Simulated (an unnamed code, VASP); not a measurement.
# Cl: VASP beside the unnamed code

```xyz
6
Lattice="6.1153 3.5307 1.3013 -6.1153 3.5307 1.3013 0.0000 -7.0614 1.3013" Properties=species:S:1:pos:R:3 pbc="T T T"
Cl    1.2661    2.1929    1.9520
Cl   -2.5322    0.0000    1.9520
Cl    1.2661   -2.1929    1.9520
Cl   -1.2661   -2.1929    1.9520
Cl    2.5322    0.0000    1.9520
Cl   -1.2661    2.1929    1.9520
```

Alike in both runs: functional PBE; k mesh 12 × 12 × 12; occupations gaussian, width 0.1 eV; no spin polarisation.

The unnamed code relaxed the structure, and its values are those at the end. VASP's run is a single point on that final structure, the one shown.

|  | VASP | unnamed code |
| --- | --- | --- |
| version | VASP 6.6.1 | unnamed code |
| potentials or method | VASP PAW PBE potentials, release 64 (Cl) | scalar-relativistic, plane waves, PAW |
| plane-wave cutoff (eV) | 520 | 420 |
| valence electrons in the cell | 42 | 42 |

The unnamed code gave:

- gap on the k mesh at the Fermi level (eV): none
- pressure (GPa): 0.0
- rms of the force components (eV/Å): 0.004

Estimate VASP's values.

gap on the k mesh at the Fermi level (eV): none; pressure (GPa): -0.1; rms of the force components (eV/Å): 0.001.

A gap of «none» marks a metal or a gap that the smearing closes. With one functional, cell and mesh, what is left measures potentials, basis and numerics.
